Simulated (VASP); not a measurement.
PbSe: single point with HSE06

PbSe:

```xyz
2
Lattice="0.0000 3.4232 3.4232 3.4232 0.0000 3.4232 3.4232 3.4232 0.0000" Properties=species:S:1:pos:R:3 pbc="T T T"
Pb    0.0000    0.0000    0.0000
Se    1.7116    1.7116    1.7116
```

```yaml
Program: VASP 6.6.1
Task: single point
Functional: HSE06
Potentials_or_basis: VASP PAW PBE potentials, release 64 (Pb_d, Se)
Cutoff: 520 eV
k_mesh: 4 × 4 × 4
Occupations: fermi-dirac, width 0.02 eV
Spin: non-collinear spin, zero start, spin-orbit coupling
Starting_moments: "[[0.0, 0.0, 0.0], [0.0, 0.0, 0.0]] μB"
```

```json
{
 "Pressure": "0.0 GPa",
 "Net moment": "0.00 μB per cell",
 "Valence electrons inside the program's atomic spheres": "Pb 11.88; Se 3.86"
}
```

Moments on the atoms (μB; x, y, z):
```
Pb  0.00 0.00 0.00
Se  0.00 0.00 0.00
```

Wall time 21 min on 2 MPI ranks on Intel(R) Xeon(R) 6975P-C (Granite Rapids), with other jobs on the host, peak memory 0.53 GiB a rank.

Caveat: the k points lie up to 0.40 Å⁻¹ apart; the structure was generated, so it needn't be the stable form of PbSe; the PAW data sets were made with another functional, which shifts forces and pressure a little.
